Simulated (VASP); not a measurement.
# Si7Ge (Cmm2) in VASP: notebook

Runs on Si7Ge. Level: PBEsol. Tasks: single point.

All numbers are computed with VASP 6.6.1; they aren't measurements. Logs are shortened: lines on timing, memory, paths and dates and some standing lists are left out, and cuts for length are marked.

### 1 The cell of the first run

It takes space group Cmm2 (No. 35, orthorhombic). The conventional cell has a = 7.720 Å, b = 7.720 Å, c = 5.459 Å, α = 90.00°, β = 90.00°, γ = 90.00°. Si (site symmetry m) has 3 Si at 2.36 Å and 1 Ge at 2.67 Å within 3.1 Å. Si (site symmetry 2) has 4 Si at 2.36 Å within 3.1 Å. Si (site symmetry mm2) has 4 Si at 2.36 Å within 3.1 Å. Within 2.9 Å of Si (site symmetry m) lie 1 Ge at 2.16 Å and 3 Si at 2.36 Å. Ge (site symmetry mm2) has 4 Si at 2.16 to 2.67 Å within 2.9 Å.

### 2 Single point, PBEsol (atom 8 (Ge) moved -0.450 Å along Cartesian [0 0 1])

Contents of INCAR:

```
SYSTEM = Si7Ge
ALGO = Normal ; EDIFF = 1E-6
ENCUT = 520 ; GGA = PS
ISIF = 2 ; ISMEAR = 0
LASPH = .True. ; LCHARG = .False.
LREAL = .False. ; LWAVE = .False.
NBANDS = 31 ; NELM = 60
PREC = Accurate ; SIGMA = 0.03
```

Contents of KPOINTS:

```
k-points
0
Gamma
  6 6 6
  0 0 0
```

Contents of POSCAR:

```
Si7Ge
1.0
    5.4591768144      0.0000000000      0.0000000000
    0.0000000000      5.4591768144      0.0000000000
    0.0000000000      0.0000000000      5.4591768144
Si Ge
7 1
Direct
    0.2525976817      0.2525976817      0.2525976817
    0.0000000000      0.5000000000      0.5000000000
    0.5000000000      0.5000000000      0.0000000000
    0.5000000000      0.0000000000      0.5000000000
    0.7474023183      0.2525976817      0.7474023183
    0.7474023183      0.7474023183      0.2525976817
    0.2525976817      0.7474023183      0.7474023183
    0.0000000000      0.0000000000     -0.0824300101
```

Potentials or basis: VASP PAW PBE potentials, release 64 (Si, Ge_d).

On the command line:

```bash
cat potpaw_PBE.64/Si/POTCAR potpaw_PBE.64/Ge_d/POTCAR > POTCAR
mpirun -np 1 vasp_std > vasp.out
```

OUTCAR:

```text
SYSTEM = Si7Ge
   EDIFF = 1E-6
   ENCUT = 520
   GGA = PS
   ISIF = 2
   ISMEAR = 0
   LASPH = .True.
   LREAL = .False.
   NELM = 60
   PREC = Accurate

 ion  position               nearest neighbor table
   1  0.253  0.253  0.253-   2 2.36   3 2.36   4 2.36   8 2.67
   2  0.000  0.500  0.500-   1 2.36   5 2.36   6 2.36   7 2.36
   3  0.500  0.500  0.000-   1 2.36   5 2.36   6 2.36   7 2.36
   4  0.500  0.000  0.500-   1 2.36   5 2.36   6 2.36   7 2.36
   5  0.747  0.253  0.747-   8 2.16   3 2.36   4 2.36   2 2.36
   6  0.747  0.747  0.253-   2 2.36   3 2.36   4 2.36   8 2.67
   7  0.253  0.747  0.747-   8 2.16   3 2.36   4 2.36   2 2.36
   8  0.000  0.000  0.918-   5 2.16   7 2.16   6 2.67   1 2.67

  LATTYP: Found a simple cubic cell.
 ALAT       =     5.4591768144

  Lattice vectors:

 A1 = (   5.4591768144,   0.0000000000,   0.0000000000)
 A2 = (   0.0000000000,   5.4591768144,   0.0000000000)
 A3 = (   0.0000000000,   0.0000000000,   5.4591768144)

Analysis of symmetry for initial positions (statically):
=====================================================================
 Subroutine PRICEL returns:
 Original cell was already a primitive cell.

 Routine SETGRP: Setting up the symmetry group for a
 simple cubic supercell.

 Subroutine GETGRP returns: Found  4 space group operations
 (whereof  4 operations were pure point group operations)
 out of a pool of 48 trial point group operations.

The static configuration has the point symmetry C_2v.

Analysis of symmetry for dynamics (positions and initial velocities):
=====================================================================
 Subroutine PRICEL returns:
 Original cell was already a primitive cell.

 Routine SETGRP: Setting up the symmetry group for a
 simple cubic supercell.

 Subroutine GETGRP returns: Found  4 space group operations
 (whereof  4 operations were pure point group operations)
 out of a pool of 48 trial point group operations.

The dynamic configuration has the point symmetry C_2v.

 Subroutine INISYM returns: Found  4 space group operations
 (whereof  4 operations are pure point group operations),
 and found     1 'primitive' translations

----------------------------------------------------------------------------------------

                                     Primitive cell

  volume of cell :     162.6977

  direct lattice vectors                    reciprocal lattice vectors
     5.459176814  0.000000000  0.000000000     0.183177800  0.000000000  0.000000000
     0.000000000  5.459176814  0.000000000     0.000000000  0.183177800  0.000000000
     0.000000000  0.000000000  5.459176814     0.000000000  0.000000000  0.183177800

  length of vectors
     5.459176814  5.459176814  5.459176814     0.183177800  0.183177800  0.183177800

  position of ions in fractional coordinates (direct lattice)
     0.252597682  0.252597682  0.252597682
     0.000000000  0.500000000  0.500000000
     0.500000000  0.500000000  0.000000000
     0.500000000  0.000000000  0.500000000
     0.747402318  0.252597682  0.747402318
     0.747402318  0.747402318  0.252597682
     0.252597682  0.747402318  0.747402318
     0.000000000  0.000000000  0.917569990

  ion indices of the primitive-cell ions
   primitive index   ion index
                 1           1
                 2           2
                 3           3
                 4           4
                 5           5
                 6           6
                 7           7
                 8           8

----------------------------------------------------------------------------------------

 KPOINTS: k-points

Automatic generation of k-mesh.
 Grid dimensions read from file:
 generate k-points for:    6    6    6

 Generating k-lattice:

  Cartesian coordinates                     Fractional coordinates (reciprocal lattice)
     0.030529633  0.000000000  0.000000000     0.166666667  0.000000000  0.000000000
     0.000000000  0.030529633  0.000000000     0.000000000  0.166666667  0.000000000
     0.000000000  0.000000000  0.030529633     0.000000000  0.000000000  0.166666667

  Length of vectors
     0.030529633  0.030529633  0.030529633

  Shift w.r.t. Gamma in fractional coordinates (k-lattice)
     0.000000000  0.000000000  0.000000000

 Subroutine IBZKPT returns following result:
 ===========================================

 Found     52 irreducible k-points:

 Following reciprocal coordinates:
            Coordinates               Weight
  0.000000  0.000000  0.000000      1.000000
  0.166667  0.000000  0.000000      4.000000
  0.000000  0.000000  0.166667      2.000000
  0.333333  0.000000  0.000000      4.000000
  0.000000  0.000000  0.333333      2.000000
  0.500000  0.000000  0.000000      2.000000
[... 16 lines left out ...]
  0.333333  0.000000  0.500000      4.000000
  0.500000  0.500000  0.000000      1.000000
 [... further k-points ...]
   k-points           NKPTS =     52   k-points in BZ     NKDIM =     52   number of bands    NBANDS=     31
   number of dos      NEDOS =    301   number of ions     NIONS =      8
   total plane-waves  NPLWV =  74088
   dimension x,y,z NGX =    42 NGY =   42 NGZ =   42
   dimension x,y,z NGXF=    84 NGYF=   84 NGZF=   84
   ions per type =               7   1
   NGX,Y,Z   is equivalent  to a cutoff of  12.79, 12.79, 12.79 a.u.
   NGXF,Y,Z  is equivalent  to a cutoff of  25.58, 25.58, 25.58 a.u.
 SYSTEM =  Si7Ge
   PREC   = accura    normal or accurate (medium, high low for compatibility)
   ISTART =      0    job   : 0-new  1-cont  2-samecut
   ICHARG =      2    charge: 1-file 2-atom 10-const
   ISPIN  =      1    spin polarized calculation?
   LNONCOLLINEAR =      F non collinear calculations
   LSORBIT =      F    spin-orbit coupling
   LASPH  =      T    aspherical Exc in radial PAW
   ENCUT  =  520.0 eV  38.22 Ry    6.18 a.u.  10.15 10.15 10.15*2*pi/ulx,y,z
   NELM   =     60;   NELMIN=  2; NELMDL= -5     # of ELM steps
   EDIFF  = 0.1E-05   stopping-criterion for ELM
   LREAL  =      F    real-space projection
   EDIFFG = 0.1E-04   stopping-criterion for IOM
   NSW    =      0    number of steps for IOM
   IBRION =     -1    ionic relax: 0-MD 1-quasi-New 2-CG
   NFREE  =      0    steps in history (QN), initial steepest desc. (CG)
   ISIF   =      2    stress and relaxation
   ISYM   =      2    0-nonsym 1-usesym 2-fastsym
   POTIM  = 0.5000    time-step for ionic-motion
   TEBEG  =    0.0;   TEEND  =   0.0 temperature during run
   PSTRESS=    0.0 pullay stress
   NELECT =      42.0000    total number of electrons
   NUPDOWN=      -1.0000    fix difference up-down
   EMIN   =  10.00;   EMAX   =-10.00  energy-range for DOS
   EFERMI =   0.00;   METHOD = LEGACY
   ISMEAR =     0;   SIGMA  =   0.03  broadening in eV -4-tet -1-fermi 0-gaus
   EFERMI_NEDOS =   21; number of points for ismear=-14 and -15
   IALGO  =     38    algorithm
   IMIX   =      4    mixing-type and parameters
     AMIX     =   0.40;   BMIX     =  1.00
     AMIX_MAG =   1.60;   BMIX_MAG =  1.00
  volume/ion in A,a.u.               =      20.34       137.24
  Fermi-wavevector in a.u.,A,eV,Ry     =   1.042391  1.969834 14.783813  1.086580
  Thomas-Fermi vector in A             =   2.177054
   LORBIT       =      0    0 simple, 1 ext, 2 COOP (PROOUT), +10 PAW based schemes
   GGA     = PS    functional components
   LHFCALC =     F    Hartree Fock is set to
   AEXX    =    0.0000 exact exchange contribution
   IVDW    =     0    specifies the selected vdW correction
   LEPSILON=     F    determine dielectric tensor
   LRPA    =     F    only Hartree local field effects (RPA)
 non-spin polarized calculation
 Gauss-broadening in eV      SIGMA  =   0.03
  energy-cutoff  :      520.00
  volume of cell :      162.70
 maximum number of plane-waves:      4416
 NGX is ok and might be reduce to    42
   NGX = 21   NGY = 21   NGZ = 21

 number of electron      42.0000020 magnetization

 Free energy of the ion-electron system (eV)
  ---------------------------------------------------
  ext. energy  EPLUGINS =         0.00000000
  ---------------------------------------------------
  free energy    TOTEN  =       -43.94755217 eV

  energy without entropy =      -43.94720308  energy(sigma->0) =      -43.94737762

 E-fermi :   5.9446     XC(G=0):  -9.6425

 val. band max:        5.9093363394   @ k =   0.0000   0.0000   0.0000
 cond. band min:       5.9651497800   @ k =   0.1667   0.0000   0.0000
 fundamental gap:      0.0558134407
 Fermi energy:         5.9446248286

 k-point     1 :       0.0000    0.0000    0.0000
  band No.  band energies     occupation
      1     -18.6748      2.00000
      2     -18.6618      2.00000
      3     -18.6288      2.00000
      4     -18.6204      2.00000
      5     -18.6178      2.00000
      6      -6.5823      2.00000
[... 23 lines left out ...]
     30       8.5115      0.00000
     31       8.6473      0.00000

 k-point     2 :       0.1667    0.0000    0.0000
  band No.  band energies     occupation
      1     -18.6749      2.00000
      2     -18.6618      2.00000
      3     -18.6288      2.00000
      4     -18.6204      2.00000
      5     -18.6178      2.00000
      6      -6.4650      2.00000
[... 23 lines left out ...]
     30       9.0047      0.00000
     31       9.2269      0.00000

 k-point     3 :       0.0000    0.0000    0.1667
  band No.  band energies     occupation
      1     -18.6748      2.00000
      2     -18.6618      2.00000
      3     -18.6288      2.00000
      4     -18.6204      2.00000
      5     -18.6178      2.00000
      6      -6.4750      2.00000
[... 703 lines left out ...]
     30      10.2405      0.00000
     31      10.6530      0.00000

 k-point    24 :       0.5000    0.5000    0.0000
  band No.  band energies     occupation
      1     -18.6749      2.00000
      2     -18.6619      2.00000
      3     -18.6288      2.00000
      4     -18.6203      2.00000
      5     -18.6175      2.00000
      6      -5.0986      2.00000
[... 23 lines left out ...]
     30      10.3772      0.00000
     31      10.6751      0.00000

 [... further k-points ...]

------------------------ aborting loop because EDIFF is reached ----------------------------------------

  FORCE on cell =-STRESS in cart. coord.  units (eV):
  Direction    XX          YY          ZZ          XY          YZ          ZX
  --------------------------------------------------------------------------------------
  -------------------------------------------------------------------------------------
  Total        2.8991150      2.8991150     -0.5675435     -4.9716856      0.0000000      0.0000000
  in kB       28.5492394     28.5492394     -5.5889246    -48.9590249      0.0000000      0.0000000
  external PRESSURE =      17.1698514 kB  Pullay stress =       0.0000000 kB

 VOLUME and BASIS-vectors are now :
 -----------------------------------------------------------------------------
  energy-cutoff  :      520.00
  volume of cell :      162.70
      direct lattice vectors                 reciprocal lattice vectors
     5.459176814  0.000000000  0.000000000     0.183177800  0.000000000  0.000000000
     0.000000000  5.459176814  0.000000000     0.000000000  0.183177800  0.000000000
     0.000000000  0.000000000  5.459176814     0.000000000  0.000000000  0.183177800

 POSITION                                       TOTAL-FORCE (eV/Angst)
 -----------------------------------------------------------------------------------
      1.37898      1.37898      1.37898        -0.590842     -0.590842     -0.955658
      0.00000      2.72959      2.72959        -0.000000      0.000000     -0.373534
      2.72959      2.72959      0.00000        -0.000000      0.000000      0.612739
      2.72959      0.00000      2.72959        -0.000000      0.000000     -0.373534
      4.08020      1.37898      4.08020        -1.625016      1.625016     -1.409513
      4.08020      4.08020      1.37898         0.590842      0.590842     -0.955658
      1.37898      4.08020      4.08020         1.625016     -1.625016     -1.409513
      0.00000      0.00000      5.00918        -0.000000      0.000000      4.864671
 -----------------------------------------------------------------------------------
    total drift:                               -0.000000     -0.000000     -0.000185

  FREE ENERGIE OF THE ION-ELECTRON SYSTEM (eV)
  ---------------------------------------------------
  free  energy   TOTEN  =       -43.9475521705 eV

  energy  without entropy=      -43.9472030757  energy(sigma->0) =      -43.94737762
```

Run time: 4.3 min. Hardware: 1 thread of Intel Xeon Platinum 8259CL at 2.50GHz (Skylake/Cascade Lake), shared host; peak memory 0.39 GiB.

Results:

- Free energy: -43.9476 eV
- Pressure: 1.7 GPa
- Largest force: 4.865 eV/Å
- Band gap on the k mesh: zero (bands 21 and 22 overlap by 0.06 eV)

Forces in eV/Å, atoms in the order of the input:
```
Si  -0.591 -0.591 -0.956
Si   0.000  0.000 -0.374
Si   0.000  0.000  0.613
Si   0.000  0.000 -0.374
Si  -1.625  1.625 -1.410
Si   0.591  0.591 -0.956
Si   1.625 -1.625 -1.410
Ge   0.000  0.000  4.865
```

Stress tensor (GPa, compression positive):
```
 2.85 -4.90  0.00
-4.90  2.85  0.00
 0.00  0.00 -0.56
```

Levels at points of the mesh, in eV from the Fermi level:
| k point | band 18 | band 19 | band 20 | band 21 | band 22 | band 23 | band 24 | band 25 |
| --- | --- | --- | --- | --- | --- | --- | --- | --- |
| (0.00, 0.00, 0.00) | -2.90 | -0.75 | -0.49 | -0.33 | -0.04 | 0.27 | 0.46 | 0.46 |
| (0.50, 0.00, 0.00) | -2.30 | -2.29 | -1.91 | -1.84 | 0.58 | 0.74 | 2.45 | 2.49 |
| (0.00, 0.00, 0.50) | -2.88 | -2.55 | -2.08 | -1.56 | 0.44 | 0.76 | 2.58 | 2.97 |
| (0.50, 0.50, 0.00) | -2.31 | -1.85 | -1.65 | -0.99 | 1.51 | 1.84 | 1.93 | 2.67 |
| (0.00, 0.50, 0.50) | -1.88 | -1.81 | -1.41 | -1.16 | 1.78 | 1.82 | 1.96 | 2.06 |
| (0.50, 0.50, 0.50) | -1.56 | -1.54 | -1.08 | -0.57 | 0.69 | 0.97 | 1.04 | 1.16 |

Caveat: the cell differs from its parent crystal (atom 8 (Ge) moved -0.450 Å along Cartesian [0 0 1]); semilocal functionals underestimate gaps, and a narrow one can read as zero; the PAW data sets were made with another functional, which shifts forces and pressure a little.

### 3 Single point, PBEsol (atom 8 (Ge) moved +0.375 Å along Cartesian [0 0 1])

Contents of INCAR:

```
PREC = Accurate ; ENCUT = 520
EDIFF = 1E-7 ; ISMEAR = 0
SIGMA = 0.03 ; LREAL = F
LASPH = T ; NELM = 100
ALGO = Normal ; ISIF = 2
LWAVE = F ; LCHARG = F
GGA = PS ; NBANDS = 31
```

Contents of KPOINTS:

```
regular mesh
0
Gamma
  6 6 6
```

Edit POSCAR of step 2 so:

```diff
@@ -15,2 +15,2 @@
     0.2525976817      0.7474023183      0.7474023183
-    0.0000000000      0.0000000000     -0.0824300101
+    0.0000000000      0.0000000000      0.0686916751
```

Potentials or basis: VASP PAW PBE potentials, release 64 (Si, Ge_d).

On the command line:

```bash
cat potpaw_PBE.64/Si/POTCAR potpaw_PBE.64/Ge_d/POTCAR > POTCAR
mpirun -np 1 vasp_std > vasp.out
```

Run time: 5 min. Hardware: 1 thread of Intel Xeon Platinum 8259CL at 2.50GHz (Skylake/Cascade Lake), shared host; peak memory 0.38 GiB.

It converged, with:

```yaml
Free_energy: -44.2900 eV
Pressure: 1.3 GPa
Largest_force: 4.247 eV/Å
Band_gap_on_the_k_mesh: zero (filled and empty bands overlap)
```

Forces on the atoms (eV/Å):
```
Si   1.283  1.283  1.207
Si   0.000  0.000  0.311
Si   0.000  0.000 -0.540
Si   0.000  0.000  0.311
Si   0.550 -0.550  0.875
Si  -1.283 -1.283  1.207
Si  -0.550  0.550  0.875
Ge   0.000  0.000 -4.247
```

Stress tensor (GPa, compression positive):
```
 2.06  3.96  0.00
 3.96  2.06  0.00
 0.00  0.00 -0.36
```

Levels at points of the mesh, in eV from the Fermi level:
| k point | band 18 | band 19 | band 20 | band 21 | band 22 | band 23 | band 24 | band 25 |
| --- | --- | --- | --- | --- | --- | --- | --- | --- |
| (0.00, 0.00, 0.00) | -2.93 | -0.67 | -0.41 | -0.23 | -0.01 | 0.29 | 0.39 | 0.47 |
| (0.50, 0.00, 0.00) | -2.28 | -2.27 | -1.96 | -1.91 | 0.61 | 0.78 | 2.54 | 2.57 |
| (0.00, 0.00, 0.50) | -2.74 | -2.48 | -2.09 | -1.64 | 0.51 | 0.78 | 2.61 | 2.95 |
| (0.50, 0.50, 0.00) | -2.18 | -1.81 | -1.64 | -1.05 | 1.62 | 1.88 | 1.96 | 2.61 |
| (0.00, 0.50, 0.50) | -1.83 | -1.78 | -1.44 | -1.23 | 1.86 | 1.89 | 1.98 | 2.10 |
| (0.50, 0.50, 0.50) | -1.54 | -1.53 | -1.14 | -0.68 | 0.70 | 1.03 | 1.07 | 1.17 |

Caveat: the cell differs from its parent crystal (atom 8 (Ge) moved +0.375 Å along Cartesian [0 0 1]); semilocal functionals underestimate gaps, and a narrow one can read as zero; the PAW data sets were made with another functional, which shifts forces and pressure a little.

[end of part 1 of 2]

The gap in the log of VASP goes by the Fermi energy; the results here count the filled bands.